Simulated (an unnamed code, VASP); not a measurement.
Two plane-wave programs on SiC

```
Si C
1.0
     3.07804    0.00000    0.00000
     0.00000   10.07570    0.00000
     0.00000    0.00000   25.66263
Si C
18 18
Cartesian
  1.5390 3.1199 7.5303
  1.5390 8.3604 7.7750
  0.0000 5.6010 8.3032
  1.5390 0.6229 9.2658
  0.0000 3.1622 10.1650
  0.0000 8.1979 10.1828
  1.5390 5.6576 11.0366
  0.0000 0.6326 11.9530
  1.5390 3.1562 12.8333
  1.5390 8.1940 12.8293
  0.0000 5.6705 13.7096
  1.5390 0.6197 14.6260
  0.0000 3.1601 15.4798
  0.0000 8.2000 15.4977
  1.5390 5.6608 16.3969
  0.0000 0.5631 17.3594
  1.5390 3.3225 17.8877
  1.5390 8.1577 18.1323
  1.5390 4.9192 7.6387
  1.5390 10.1090 7.5222
  0.0000 7.5131 8.3276
  1.5390 2.4950 9.3272
  0.0000 5.0437 10.1601
  0.0000 10.0685 10.1867
  1.5390 7.5543 11.0395
  0.0000 2.5273 11.9570
  1.5390 5.0404 12.8221
  1.5390 10.0782 12.8405
  0.0000 7.5651 13.7057
  1.5390 2.5164 14.6232
  0.0000 5.0307 15.4760
  0.0000 10.0815 15.5026
  1.5390 7.5329 16.3354
  0.0000 2.4752 17.3351
  1.5390 5.0712 18.1404
  1.5390 9.9570 18.0239
```

Alike in both runs: functional PBEsol; k mesh 9 × 3 × 1; occupations gaussian, width 0.05 eV; no spin polarisation.

The unnamed code relaxed the structure, and its values are those at the end. VASP's run is a single point on that final structure, the one shown.

```csv
,VASP,unnamed code
version,VASP 6.6.1,unnamed code
potentials or method,"VASP PAW PBE potentials, release 64 (Si, C)","scalar-relativistic, plane waves, PAW"
plane-wave cutoff (eV),520,420
valence electrons in the cell,144,144
```

|  | VASP | unnamed code | unnamed code less VASP |
| --- | --- | --- | --- |
| gap on the k mesh at the Fermi level (eV) | none | none | - |
| rms of the force components (eV/Å) | 0.011 | 0.004 | -0.0061 |
| work function, face that differs most (eV) | 5.33 | 5.33 | -0.003 |

VASP's potentials were made for PBE, not for PBEsol. A gap of «none» marks a metal or a gap that the smearing closes. The functional is the same, so the differences come from potentials, cutoffs and numerics. The unnamed code's warnings: xc potential rough in thin density.

How long it took:

|  | unnamed code | VASP |
| --- | --- | --- |
| wall time | 205 s | not given |
| run on | 4 threads | 1 core |
| processor | Intel Xeon at 2.6 GHz (Ice Lake) | Intel Xeon 6975P-C (Granite Rapids) |
| launch command | `dft run input.yaml --threads 4 --pin off --max-ram 10240MiB --backend cpu --events-out ev --progress --plain --runs-dir out` | `mpirun -np 1 vasp_std > vasp.out` |

Each time is that of a single run on a host shared with other jobs, which can slow it. The unnamed code's time covers its whole relaxation, of 7 steps. The unnamed code was a development build. These times show the scale of the cost.
